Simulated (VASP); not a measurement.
# AgI (Imm2) in VASP: single point with PBEsol

Aim: the single point of AgI with PBEsol.

All numbers are computed with VASP 6.6.1; they aren't measurements. Logs are shortened: lines on timing, memory, paths and dates and some standing lists are left out, and cuts for length are marked.

## (1) The cell of the first run

It takes space group Imm2 (No. 44, orthorhombic). Conventional cell: a = 4.538 Å, b = 4.584 Å, c = 6.450 Å, α = 90.00°, β = 90.00°, γ = 90.00°. Ag (site symmetry mm2) has 4 I at 2.78 to 2.80 Å within 3.7 Å. I (site symmetry mm2) has 4 Ag at 2.78 to 2.80 Å within 3.7 Å.

## (2) Single point, PBEsol

File INCAR:

```
PREC     = Accurate       # precision mode
ENCUT    = 500            # plane-wave cutoff, eV
EDIFF    = 1E-6           # SCF threshold, eV
ISMEAR   = 0              # smearing method
SIGMA    = 0.05           # smearing width, eV
LREAL    = False          # projectors in reciprocal space
LASPH    = True           # aspherical terms in the spheres
NELM     = 120            # most SCF steps
ALGO     = Normal         # electronic algorithm
ISIF     = 2              # what is computed and relaxed
LWAVE    = False          # write WAVECAR
LCHARG   = False          # write CHGCAR
GGA      = PS             # functional
NBANDS   = 16             # bands
GGA_COMPAT= False
```

File KPOINTS:

```
Automatic mesh
0
Gamma
  8 8 8
```

File POSCAR:

```
AgI
1.0
    0.0161245580      3.2249115987      3.2249115987
    3.2249115987      0.0161245580      3.2249115987
    3.2410361567      3.2410361567      0.0000000000
Ag I
1 1
Direct
    0.0000000000      0.0000000000      0.0000000000
    0.7500000000      0.7500000000      0.7500000000
```

Potentials or basis: VASP PAW PBE potentials, release 64 (Ag, I).

Launch:

```bash
$ cat potpaw_PBE.64/Ag/POTCAR potpaw_PBE.64/I/POTCAR > POTCAR
$ mpirun -np 1 vasp_std > vasp.out
```

OUTCAR:

```text
PREC = Accurate
   ENCUT = 500
   EDIFF = 1E-6
   ISMEAR = 0
   LREAL = False
   LASPH = True
   NELM = 120
   ISIF = 2
   GGA = PS

 ion  position               nearest neighbor table
   1  0.000  0.000  0.000-   2 2.78   2 2.78   2 2.80   2 2.80
   2  0.750  0.750  0.750-   1 2.78   1 2.78   1 2.80   1 2.80

  LATTYP: Found a body centered orthorhombic cell.
 ALAT       =     4.5379101517
 B/A-ratio  =     1.0100502513
 C/A-ratio  =     1.4213201632

  Lattice vectors:

 A1 = (   3.2249115987,   0.0161245580,  -3.2249115987)
 A2 = (  -3.2249115987,  -0.0161245580,  -3.2249115987)
 A3 = (   0.0161245580,   3.2249115987,   3.2249115987)

Analysis of symmetry for initial positions (statically):
=====================================================================
 Subroutine PRICEL returns:
 Original cell was already a primitive cell.

 Routine SETGRP: Setting up the symmetry group for a
 body centered orthorhombic supercell.

 Subroutine GETGRP returns: Found  4 space group operations
 (whereof  4 operations were pure point group operations)
 out of a pool of  8 trial point group operations.

The static configuration has the point symmetry C_2v.

Analysis of symmetry for dynamics (positions and initial velocities):
=====================================================================
 Subroutine PRICEL returns:
 Original cell was already a primitive cell.

 Routine SETGRP: Setting up the symmetry group for a
 body centered orthorhombic supercell.

 Subroutine GETGRP returns: Found  4 space group operations
 (whereof  4 operations were pure point group operations)
 out of a pool of  8 trial point group operations.

The dynamic configuration has the point symmetry C_2v.

 Subroutine INISYM returns: Found  4 space group operations
 (whereof  4 operations are pure point group operations),
 and found     1 'primitive' translations

----------------------------------------------------------------------------------------

                                     Primitive cell

  volume of cell :      67.0768

  direct lattice vectors                    reciprocal lattice vectors
     0.016124558  3.224911599  3.224911599    -0.155822120  0.155822120  0.155043010
     3.224911599  0.016124558  3.224911599     0.155822120 -0.155822120  0.155043010
     3.241036157  3.241036157  0.000000000     0.154271651  0.154271651 -0.155043010

  length of vectors
     4.560742225  4.560742225  4.583517289     0.269442760  0.269442760  0.267652423
[... 74 lines left out ...]
   ICHARG =      2    charge: 1-file 2-atom 10-const
   ISPIN  =      1    spin polarized calculation?
   LNONCOLLINEAR =      F non collinear calculations
   LSORBIT =      F    spin-orbit coupling
   LASPH  =      T    aspherical Exc in radial PAW
   ENCUT  =  500.0 eV  36.75 Ry    6.06 a.u.   8.32  8.32  8.36*2*pi/ulx,y,z
   NELM   =    120;   NELMIN=  2; NELMDL= -5     # of ELM steps
   EDIFF  = 0.1E-05   stopping-criterion for ELM
   LREAL  =      F    real-space projection
[... 7 lines left out ...]
   TEBEG  =    0.0;   TEEND  =   0.0 temperature during run
   PSTRESS=    0.0 pullay stress
   NELECT =      18.0000    total number of electrons
   NUPDOWN=      -1.0000    fix difference up-down
   EMIN   =  10.00;   EMAX   =-10.00  energy-range for DOS
   EFERMI =   0.00;   METHOD = LEGACY
   ISMEAR =     0;   SIGMA  =   0.05  broadening in eV -4-tet -1-fermi 0-gaus
   EFERMI_NEDOS =   21; number of points for ismear=-14 and -15
   IALGO  =     38    algorithm
   IMIX   =      4    mixing-type and parameters
     AMIX     =   0.40;   BMIX     =  1.00
     AMIX_MAG =   1.60;   BMIX_MAG =  1.00
  volume/ion in A,a.u.               =      33.54       226.33
  Fermi-wavevector in a.u.,A,eV,Ry     =   1.055945  1.995448 15.170778  1.115021
  Thomas-Fermi vector in A             =   2.191163
   LORBIT       =      0    0 simple, 1 ext, 2 COOP (PROOUT), +10 PAW based schemes
   GGA     = PS    functional components
   LHFCALC =     F    Hartree Fock is set to
   AEXX    =    0.0000 exact exchange contribution
   IVDW    =     0    specifies the selected vdW correction
   LEPSILON=     F    determine dielectric tensor
   LRPA    =     F    only Hartree local field effects (RPA)
 non-spin polarized calculation
 Gauss-broadening in eV      SIGMA  =   0.05
  energy-cutoff  :      500.00
  volume of cell :       67.08
 maximum number of plane-waves:      1725
 NGX is ok and might be reduce to    36
   NGX = 17   NGY = 17   NGZ = 17

 number of electron      17.9999998 magnetization

 Free energy of the ion-electron system (eV)
  ---------------------------------------------------
  ext. energy  EPLUGINS =         0.00000000
  ---------------------------------------------------
  free energy    TOTEN  =        -5.45426181 eV

  energy without entropy =       -5.45426181  energy(sigma->0) =       -5.45426181

 E-fermi :   3.4649     XC(G=0):  -8.7336

 val. band max:        3.2568013692   @ k =   0.0000   0.0000   0.0000
 cond. band min:       4.4416317396   @ k =   0.0000   0.0000   0.0000
 fundamental gap:      1.1848303704
 Fermi energy:         3.4649359708

 k-point     1 :       0.0000    0.0000    0.0000
  band No.  band energies     occupation
      1      -9.7253      2.00000
      2      -1.1329      2.00000
      3      -1.1258      2.00000
      4      -1.1185      2.00000
      5       0.0627      2.00000
      6       0.0628      2.00000
[... 433 lines left out ...]
      3      -1.0110      2.00000
      4      -1.0044      2.00000
      5       0.0208      2.00000
      6       0.0866      2.00000
[... 8 lines left out ...]
     15      13.1501      0.00000
     16      13.6079      0.00000

 [... further k-points ...]

------------------------ aborting loop because EDIFF is reached ----------------------------------------

  FORCE on cell =-STRESS in cart. coord.  units (eV):
  Direction    XX          YY          ZZ          XY          YZ          ZX
  --------------------------------------------------------------------------------------
  -------------------------------------------------------------------------------------
  Total       -0.0084421     -0.0084421     -0.0087696     -0.1160484      0.0000000      0.0000000
  in kB       -0.2016453     -0.2016453     -0.2094676     -2.7718972      0.0000000      0.0000000
  external PRESSURE =      -0.2042527 kB  Pullay stress =       0.0000000 kB

 VOLUME and BASIS-vectors are now :
 -----------------------------------------------------------------------------
  energy-cutoff  :      500.00
  volume of cell :       67.08
      direct lattice vectors                 reciprocal lattice vectors
     0.016124558  3.224911599  3.224911599    -0.155822120  0.155822120  0.155043010
     3.224911599  0.016124558  3.224911599     0.155822120 -0.155822120  0.155043010
     3.241036157  3.241036157  0.000000000     0.154271651  0.154271651 -0.155043010

 POSITION                                       TOTAL-FORCE (eV/Angst)
 -----------------------------------------------------------------------------------
      0.00000      0.00000      0.00000         0.000000      0.000000     -0.042640
      4.86155      4.86155      4.83737        -0.000000     -0.000000      0.042640
 -----------------------------------------------------------------------------------
    total drift:                               -0.000000     -0.000000      0.000160

  FREE ENERGIE OF THE ION-ELECTRON SYSTEM (eV)
  ---------------------------------------------------
  free  energy   TOTEN  =        -5.4542618063 eV

  energy  without entropy=       -5.4542618063  energy(sigma->0) =       -5.45426181
```

Run time: 61 s. Hardware: 1 thread of AMD EPYC 9R45 (Zen 5), shared host; peak memory 0.24 GiB.

Results:

```yaml
Free_energy: -5.4543 eV
Pressure: 0.0 GPa
Largest_force: 0.043 eV/Å
Band_gap_on_the_k_mesh: 1.18 eV
```

Forces in eV/Å, atoms in the order of the input:
```
Ag   0.000  0.000 -0.043
I    0.000  0.000  0.043
```

Caveat: the PAW data sets were made with another functional, which shifts forces and pressure a little; spin-orbit coupling is left out, which moves the levels of the heavy elements.
